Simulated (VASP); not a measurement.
# Al4B3P (P-3m1) in VASP: a series of runs, part 2 of 2

VASP 6.6.1. Earlier steps stand in the parts before.

## (3) Single point, PBE

INCAR

```
PREC = Accurate ; ENCUT = 500
EDIFF = 1E-6 ; ISMEAR = 0
SIGMA = 0.1 ; LREAL = F
LASPH = T ; NELM = 120
ALGO = Normal ; ISIF = 2
LWAVE = F ; LCHARG = F
GGA = PE ; NBANDS = 40
GGA_COMPAT = F
```

KPOINTS

```
Automatic mesh
0
Gamma
  6 6 1
```

POSCAR

```
Al4B3P
1.0
    3.0238332881      0.0000000000      0.0000000000
   -1.5119166440      2.6187164443      0.0000000000
    0.0000000000      0.0000000000     24.1959572933
Al B P
8 6 2
Direct
    0.6666666667      0.3333333333      0.3597742322
    0.0000000000      0.0000000000      0.7931038386
    0.0000000000      0.0000000000      0.2068961614
    0.0000000000      0.0000000000      0.9307600453
    0.0000000000      0.0000000000      0.0692399547
    0.3333333333      0.6666666667      0.6402257678
    0.3333333333      0.6666666667      0.4528761712
    0.6666666667      0.3333333333      0.5471238288
    0.6666666667      0.3333333333      0.8633871948
    0.3333333333      0.6666666667      0.8614521773
    0.3333333333      0.6666666667      0.1366128052
    0.6666666667      0.3333333333      0.1385478227
    0.3333333333      0.6666666667      0.9995173917
    0.6666666667      0.3333333333      0.0004826083
    0.3333333333      0.6666666667      0.2807081306
    0.6666666667      0.3333333333      0.7192918694
```

Potentials or basis: VASP PAW PBE potentials, release 64 (Al, B, P).

On the command line:

```
> cat potpaw_PBE.64/Al/POTCAR potpaw_PBE.64/B/POTCAR potpaw_PBE.64/P/POTCAR > POTCAR
> mpirun -np 1 vasp_std > vasp.out
```

OUTCAR:

```text
PREC = Accurate
   ENCUT = 500
   EDIFF = 1E-6
   ISMEAR = 0
   LREAL = F
   LASPH = T
   NELM = 120
   ISIF = 2
   GGA = PE

 ion  position               nearest neighbor table
   1  0.667  0.333  0.360-  15 2.59  15 2.59  15 2.59   7 2.85   7 2.85   7 2.85
   2  0.000  0.000  0.793-  10 2.40  10 2.40  10 2.40   9 2.44   9 2.44   9 2.44  16 2.50  16 2.50
                            16 2.50   4 3.33
   3  0.000  0.000  0.207-  12 2.40  12 2.40  12 2.40  11 2.44  11 2.44  11 2.44  15 2.50  15 2.50
                            15 2.50   5 3.33
   4  0.000  0.000  0.931-   9 2.39   9 2.39   9 2.39  13 2.41  13 2.41  13 2.41  10 2.42  10 2.42
                            10 2.42  14 2.43  14 2.43  14 2.43   2 3.33   5 3.35
[... 517 lines left out ...]
  in kB       -7.1084604     -7.1084604      9.3009978     -0.0000000      0.0000000      0.0000000
  external PRESSURE =      -1.6386410 kB  Pullay stress =       0.0000000 kB

 VOLUME and BASIS-vectors are now :
 -----------------------------------------------------------------------------
  energy-cutoff  :      500.00
  volume of cell :      191.60
      direct lattice vectors                 reciprocal lattice vectors
     3.023833288  0.000000000  0.000000000     0.330706062  0.190933234  0.000000000
    -1.511916644  2.618716444  0.000000000     0.000000000  0.381866468  0.000000000
     0.000000000  0.000000000 24.195957293     0.000000000  0.000000000  0.041329218

 POSITION                                       TOTAL-FORCE (eV/Angst)
 -----------------------------------------------------------------------------------
      1.51192      0.87291      8.70508         0.000000     -0.000000     -0.015120
      0.00000      0.00000     19.18991         0.000000     -0.000000      0.008298
      0.00000      0.00000      5.00605         0.000000      0.000000     -0.008298
      0.00000      0.00000     22.52063         0.000000     -0.000000     -0.015453
      0.00000      0.00000      1.67533         0.000000      0.000000      0.015453
     -0.00000      1.74581     15.49088         0.000000      0.000000      0.015120
[... 8 lines left out ...]
     -0.00000      1.74581      6.79200         0.000000     -0.000000     -0.007688
      1.51192      0.87291     17.40396         0.000000      0.000000      0.007688
 -----------------------------------------------------------------------------------
    total drift:                                0.000000     -0.000000      0.000000

  FREE ENERGIE OF THE ION-ELECTRON SYSTEM (eV)
  ---------------------------------------------------
  free  energy   TOTEN  =       -80.4526369942 eV

  energy  without entropy=      -80.4012641213  energy(sigma->0) =      -80.42695056
```

stdout:

```text
POSCAR found type information on POSCAR AlB P
 POSCAR found :  3 types and      16 ions
 scaLAPACK will be used
 LDA part: xc-table for (Slater+PW92), standard interpolation
 POSCAR, INCAR and KPOINTS ok, starting setup
 FFT: planning ... GRIDC
 FFT: planning ... GRID_SOFT
 FFT: planning ... GRID
 WAVECAR not read
 entering main loop
```

Wall time 2.8 min (1 thread of Intel Xeon (Emerald Rapids), shared host); peak memory 0.32 GiB.

Results:

| Property | Result |
| --- | --- |
| Free energy | -80.4526 eV |
| Pressure | -0.2 GPa |
| Largest force | 0.030 eV/Å |
| Band gap on the k mesh | zero (bands 26 and 27 overlap by 4.00 eV) |

Forces on the atoms (eV/Å):
```
Al   0.000  0.000 -0.015
Al   0.000  0.000  0.008
Al   0.000  0.000 -0.008
Al   0.000  0.000 -0.015
Al   0.000  0.000  0.015
Al   0.000  0.000  0.015
Al   0.000  0.000  0.030
Al   0.000  0.000 -0.030
B    0.000  0.000  0.008
B    0.000  0.000  0.027
B    0.000  0.000 -0.008
B    0.000  0.000 -0.027
B    0.000  0.000 -0.027
B    0.000  0.000  0.027
P    0.000  0.000 -0.008
P    0.000  0.000  0.008
```

Stress tensor (GPa, compression positive):
```
-0.71  0.00  0.00
 0.00 -0.71  0.00
 0.00  0.00  0.93
```

Levels at points of the mesh, in eV from the Fermi level:
```tsv
k point	band 21	band 22	band 23	band 24	band 25	band 26	band 27	band 28	band 29	band 30
(0.00, 0.00, 0.00)	-0.66	1.75	1.91	2.64	2.64	2.64	2.64	3.73	3.73	4.10
(0.50, 0.00, 0.00)	-3.40	-2.94	-2.83	-1.93	-1.67	-1.27	-0.42	0.00	0.00	0.36
```

Caveat: the k points lie up to 0.40 Å⁻¹ apart, too coarse for converged energies and pressures of a metal.

## (4) Relaxation of shape and atoms at fixed volume, PBE (11.20 Å³/atom)

INCAR

```
SYSTEM = Al4B3P
PREC = Accurate
ENCUT = 500
EDIFF = 1E-7
ISMEAR = 0
SIGMA = 0.1
LREAL = .False.
LASPH = .True.
NELM = 120
ALGO = Normal
ISIF = 4
LWAVE = .False.
LCHARG = .False.
GGA = PE
IBRION = 2
NSW = 50
EDIFFG = -0.01
GGA_COMPAT = .False.
NELMIN = 4
```

KPOINTS

```
regular mesh
0
Gamma
  12 12 2
  0 0 0
```

POSCAR

```
Al4B3P
1.0
    2.9803602899      0.0000000000      0.0000000000
   -1.4901801449      2.5810677235      0.0000000000
    0.0000000000      0.0000000000     23.2862241015
Al B P
8 6 2
Direct
    0.6666666667      0.3333333333      0.3616294476
    0.0000000000      0.0000000000      0.7918485108
    0.0000000000      0.0000000000      0.2081514892
    0.0000000000      0.0000000000      0.9304626689
    0.0000000000      0.0000000000      0.0695373311
    0.3333333333      0.6666666667      0.6383705524
    0.3333333333      0.6666666667      0.4540121975
    0.6666666667      0.3333333333      0.5459878025
    0.6666666667      0.3333333333      0.8626510408
    0.3333333333      0.6666666667      0.8599801604
    0.3333333333      0.6666666667      0.1373489592
    0.6666666667      0.3333333333      0.1400198396
    0.3333333333      0.6666666667      0.9992897048
    0.6666666667      0.3333333333      0.0007102952
    0.3333333333      0.6666666667      0.2830301385
    0.6666666667      0.3333333333      0.7169698615
```

On the command line:

```
> cat potpaw_PBE.64/Al/POTCAR potpaw_PBE.64/B/POTCAR potpaw_PBE.64/P/POTCAR > POTCAR
> mpirun -np 1 vasp_std > vasp.out
```

It took 52 min on 1 thread of Oxide Virtual Turin-like, shared host; peak memory 0.4 GiB.

Results (log left out):

```yaml
Free_energy: -80.2184 eV
Energy_gained_by_relaxing: 0.2 meV/atom
Ionic_steps: 12
Pressure_after_relaxing: 8.4 GPa
Largest_force_after_relaxing: 0.010 eV/Å
Band_gap_on_the_k_mesh: zero (bands 26 and 27 overlap by 4.46 eV)
```

Forces in eV/Å, atoms in the order of the input:
```
Al   0.000  0.000  0.001
Al   0.000  0.000 -0.004
Al   0.000  0.000  0.004
Al   0.000  0.000 -0.001
Al   0.000  0.000  0.001
Al   0.000  0.000 -0.001
Al   0.000  0.000  0.002
Al   0.000  0.000 -0.002
B    0.000  0.000  0.004
B    0.000  0.000 -0.010
B    0.000  0.000 -0.004
B    0.000  0.000  0.010
B    0.000  0.000 -0.007
B    0.000  0.000  0.007
P    0.000  0.000 -0.008
P    0.000  0.000  0.008
```

Step by step:
```csv
step,energy change (eV),largest force (eV/Å),pressure (GPa),volume (Å³)
1,0.0000,0.0692,8.54,179.13
2,-0.0010,0.0522,8.50,179.13
3,-0.0011,0.0434,8.48,179.13
4,-0.0017,0.0328,8.46,179.13
5,-0.0020,0.0431,8.41,179.13
6,-0.0021,0.0358,8.42,179.13
7,-0.0023,0.0181,8.41,179.13
8,-0.0023,0.0222,8.40,179.13
9,-0.0025,0.0186,8.40,179.13
10,-0.0026,0.0211,8.39,179.13
11,-0.0028,0.0124,8.39,179.13
12,-0.0028,0.0097,8.39,179.13
```

Final structure:
```cif
data_structure
_symmetry_space_group_name_H-M 'P 1'
_symmetry_Int_Tables_number 1
_cell_length_a 2.9831
_cell_length_b 2.9831
_cell_length_c 23.2434
_cell_angle_alpha 90.000
_cell_angle_beta 90.000
_cell_angle_gamma 120.000
_cell_volume 179.13
loop_
_atom_site_label
_atom_site_type_symbol
_atom_site_fract_x
_atom_site_fract_y
_atom_site_fract_z
_atom_site_occupancy
Al1 Al 0.66667 0.33333 0.36260 1
Al2 Al 0.00000 0.00000 0.79143 1
Al3 Al 0.00000 0.00000 0.20857 1
Al4 Al 0.00000 0.00000 0.93033 1
Al5 Al 0.00000 0.00000 0.06967 1
Al6 Al 0.33333 0.66667 0.63740 1
Al7 Al 0.33333 0.66667 0.45434 1
Al8 Al 0.66667 0.33333 0.54566 1
B1 B 0.66667 0.33333 0.86234 1
B2 B 0.33333 0.66667 0.85960 1
B3 B 0.33333 0.66667 0.13766 1
B4 B 0.66667 0.33333 0.14040 1
B5 B 0.33333 0.66667 0.99926 1
B6 B 0.66667 0.33333 0.00074 1
P1 P 0.33333 0.66667 0.28402 1
P2 P 0.66667 0.33333 0.71598 1
```

Levels at points of the mesh, in eV from the Fermi level:
| k point | band 24 | band 25 | band 26 | band 27 | band 28 | band 29 |
| --- | --- | --- | --- | --- | --- | --- |
| (0.00, 0.00, 0.00) | 2.63 | 2.63 | 2.63 | 2.63 | 3.60 | 3.60 |
| (0.50, 0.00, 0.00) | -1.98 | -1.69 | -1.30 | -0.37 | -0.16 | -0.16 |
| (0.00, 0.00, 0.50) | 2.63 | 2.63 | 2.63 | 3.60 | 3.60 | 3.95 |
| (0.50, 0.00, 0.50) | -2.17 | -1.75 | -0.88 | -0.61 | -0.16 | -0.16 |

## (5) Summary

| task | cell | k mesh | gap on the mesh (eV) | pressure (GPa) | largest force (eV/Å) |
| --- | --- | --- | --- | --- | --- |
| single point | a = 3.509, b = 3.509, c = 9.629 Å, angles 90.0, 90.0, 120.0°, 8 atoms, atomic positions A | 6 × 6 × 2 | none | -0.5 | 0.09 |
| single point | a = 3.024, b = 3.024, c = 24.196 Å, angles 90.0, 90.0, 120.0°, 16 atoms, atomic positions B | 6 × 6 × 1 | none | -0.2 | 0.03 |
| relaxation of shape and atoms at fixed volume | relaxed from a = 2.980, b = 2.980, c = 23.286 Å, angles 90.0, 90.0, 120.0°, 16 atoms, atomic positions C | 12 × 12 × 2 | none | 8.4 | 0.01 |

Alike in all rows: level PBE; potentials or basis VASP PAW PBE potentials, release 64 (Al, B, P); no spin polarisation; cutoff (eV) 500; smearing gaussian 0.1 eV.

Caveats: some runs use coarse meshes.

Total energies depend on the potentials used, so only differences within one code and one set of settings carry meaning.
